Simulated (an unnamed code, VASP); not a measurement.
GePt in VASP and in the unnamed code

```
CELL_PARAMETERS angstrom
3.70034 0.00000 0.00000
0.00000 5.74060 0.00000
0.00000 0.00000 26.11233
ATOMIC_POSITIONS crystal
Ge 0.75000 0.70092 0.28482
Ge 0.75000 0.21036 0.35771
Ge 0.25000 0.80797 0.40560
Ge 0.25000 0.31044 0.47900
Ge 0.75000 0.68956 0.52100
Ge 0.75000 0.19203 0.59440
Ge 0.25000 0.78964 0.64229
Ge 0.25000 0.29908 0.71518
Pt 0.25000 0.99222 0.31976
Pt 0.25000 0.50999 0.33570
Pt 0.75000 0.50136 0.42842
Pt 0.75000 0.00160 0.45494
Pt 0.25000 0.99840 0.54506
Pt 0.25000 0.49864 0.57158
Pt 0.75000 0.49001 0.66430
Pt 0.75000 0.00778 0.68024
```

Alike in both runs: functional PBEsol; k mesh 9 × 6 × 1; occupations gaussian, width 0.1 eV; no spin polarisation.

The unnamed code relaxed the structure, and its values are those at the end. VASP's run is a single point on that final structure, the one shown.

```csv
,VASP,unnamed code
version,VASP 6.6.1,unnamed code
potentials or method,"VASP PAW PBE potentials, release 64 (Ge_d, Pt)","scalar-relativistic, plane waves, PAW"
plane-wave cutoff (eV),520,420
valence electrons in the cell,192,256
```

```csv
,VASP,unnamed code,unnamed code less VASP
gap on the k mesh at the Fermi level (eV),none,none,-
rms of the force components (eV/Å),0.006,0.005,-0.0008
"work function, face that differs most (eV)",4.65,4.66,+0.001
```

VASP's potentials were made for PBE, not for PBEsol. A gap of «none» marks a metal or a gap that the smearing closes. VASP's potentials hold 192 valence electrons a cell and the unnamed code's 256, so a difference there can come from the potentials and not from the codes. The unnamed code's warnings: xc potential rough in thin density.

Neither program's run includes spin-orbit coupling.

Run times:

- unnamed code: 8.2 min of wall time on 2 threads of an Intel Xeon Platinum 8488C (Sapphire Rapids), started by `dft run input.yaml --threads 2 --pin off --max-ram 5120MiB --backend cpu --events-out ev --progress --plain --runs-dir out`.

Each run was timed once on a shared host, so it is rough. The unnamed code's time covers its whole relaxation, of 6 steps. The unnamed code was a development build. These times show the scale of the cost.
